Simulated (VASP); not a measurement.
Write the native input for VASP 6.6.1 that does the following.

```
Task                   : single point
Functional             : PBE
Potentials or basis    : VASP PAW PBE potentials, release 64 (Ti_sv, Al, N)
Cutoff                 : 520 eV
k mesh                 : 6 × 6 × 2
Occupations            : gaussian, width 0.1 eV
Spin                   : collinear spin
Starting moments       : [1.0, 1.0, 1.0, 1.0, 1.0, 0.0, 0.0, 0.0, 0.0, 0.0, 0.0, 0.0] μB
Dipole correction      : no
Further INCAR settings : ALGO = Normal; EDIFF = 1e-07; NBANDS = 62
```

The structure of Ti5AlN6 lies in POSCAR:

```
Ti5AlN6
1.0
    2.9803468000      0.0000000000      0.0000000000
   -1.4901734000      2.5810561000      0.0000000000
    0.0000000000      0.0000000000     14.6935812000
Ti Al N
5 1 6
Direct
    0.0000000000      0.0000000000      0.0000000000
    0.6666667000      0.3333333000      0.1687660000
    0.3333333000      0.6666667000      0.3321800000
    0.6666667000      0.3333333000      0.6678200000
    0.3333333000      0.6666667000      0.8312340000
    0.0000000000      0.0000000000      0.5000000000
    0.3333333000      0.6666667000      0.0836950000
    0.0000000000      0.0000000000      0.2518640000
    0.6666667000      0.3333333000      0.4226770000
    0.3333333000      0.6666667000      0.5773230000
    0.0000000000      0.0000000000      0.7481360000
    0.6666667000      0.3333333000      0.9163050000
```

One way to write it, as run:

INCAR

```
SYSTEM = Ti5AlN6
ALGO = Normal
EDIFF = 1E-7
ENCUT = 520
GGA = PE
ISIF = 2
ISMEAR = 0
ISPIN = 2
LASPH = .True.
LCHARG = .False.
LMAXMIX = 4
LORBIT = 11
LREAL = .False.
LWAVE = .False.
MAGMOM = 1 1 1 1 1 0 0 0 0 0 0 0
NBANDS = 62
NELM = 150
PREC = Accurate
SIGMA = 0.1
```

KPOINTS

```
k-points
0
Gamma
  6 6 2
  0 0 0
```

Potentials or basis: VASP PAW PBE potentials, release 64 (Ti_sv, Al, N).

Launch:

```sh
$ cat potpaw_PBE.64/Ti_sv/POTCAR potpaw_PBE.64/Al/POTCAR potpaw_PBE.64/N/POTCAR > POTCAR
$ mpirun -np 1 vasp_std > vasp.out
```

It gave:

* Pressure: 0.2 GPa
* Largest force: 0.214 eV/Å
* Net moment: 0.00 μB per cell
* Valence electrons inside the program's atomic spheres: Ti 10.38, 10.40, 10.37 (each value once); Al 0.68; N 3.76, 3.77 (each value once)

Caveat: the k points lie up to 0.41 Å⁻¹ apart.

Wall time 5.4 min on 1 thread of Intel(R) Xeon(R) Platinum 8488C (Sapphire Rapids), with other jobs on the host, peak memory 0.38 GiB.
